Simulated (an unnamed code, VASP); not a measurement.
One calculation of Li2Se, two programs

```
CELL_PARAMETERS angstrom
0.00000 2.99352 2.99352
2.99352 0.00000 2.99352
2.99352 2.99352 0.00000
ATOMIC_POSITIONS crystal
Se 0.00000 0.00000 0.00000
Li 0.25000 0.25000 0.25000
Li 0.75000 0.75000 0.75000
```

Alike in both runs: task single point; functional PBE; k mesh 6 × 6 × 6; no spin polarisation.

```csv
,VASP,unnamed code
version,VASP 6.6.1,unnamed code
potentials or method,"VASP PAW PBE potentials, release 64 (Se, Li_sv)",plane waves
plane-wave cutoff (eV),750,420
occupations,"gaussian, width 0.01 eV",fixed
valence electrons in the cell,12,22
```

```csv
,VASP,unnamed code,unnamed code less VASP
gap on the k mesh at the Fermi level (eV),2.97,2.97,+0.006
pressure (GPa),0.3,0.3,+0.06
```

VASP's potentials hold 12 valence electrons a cell and the unnamed code's 22, so a difference there can come from the potentials and not from the codes.

Time and hardware:

- unnamed code: 0.96 s of wall time on 4 threads of an Arm Neoverse N1, started by `dft run input.yaml --threads 4 --pin off --max-ram 3686MiB --backend cpu --events-out ev --progress --plain --runs-dir out`.

Each run was timed once on a shared host, so it is rough. A time includes anything else that the run computed. The unnamed code was a development build.
